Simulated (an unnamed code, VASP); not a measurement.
GaP in VASP and in the unnamed code

```
Ga P
1.0
     0.00000    2.80415    2.80415
     2.75254    0.05161    2.75254
     2.75254    2.75254    0.05161
Ga P
1 1
Cartesian
  0.0000 0.0000 0.0000
  4.1288 4.2062 4.2062
```

Change from the starting cell: strain +0.0375 x Voigt [0, 0, 0, 1, 0, 0], atoms carried along.

Alike in both runs: task single point; functional PBE; k mesh 8 × 8 × 8; occupations gaussian, width 0.05 eV; no spin polarisation.

|  | VASP | unnamed code |
| --- | --- | --- |
| version | VASP 6.6.1 | unnamed code |
| potentials or method | VASP PAW PBE potentials, release 64 (Ga_d, P), cutoff 500 eV | scalar-relativistic, plane waves, PAW |
| valence electrons in the cell | 18 | 18 |

VASP gave:

```
gap on the k mesh at the Fermi level (eV)                     : 1.37
least direct gap on the mesh (eV)                             : 1.48
pressure (GPa)                                                : 0.2
traceless stress, the component that is largest in VASP (GPa) : -3.10
rms of the force components (eV/Å)                            : 0.144
```

Problem. What did the unnamed code give for the same quantities?

Solution. gap on the k mesh at the Fermi level (eV): 1.38; least direct gap on the mesh (eV): 1.49; pressure (GPa): 0.2; traceless stress, the component that is largest in VASP (GPa): -3.12; rms of the force components (eV/Å): 0.146.

Atom by atom the forces differ by 0.002 eV/Å (rms over components).

Cost of the runs:

- unnamed code: 7.9 s of wall time on 1 thread of an Intel Xeon Platinum 8259CL (Skylake/Cascade Lake), started by `dft run input.yaml --threads 1 --pin off --max-ram 2560MiB --backend cpu --events-out ev --progress --plain --runs-dir out`.

Each time is that of a single run on a host shared with other jobs, which can slow it. A run may also have computed things that aren't shown. The unnamed code was a development build.
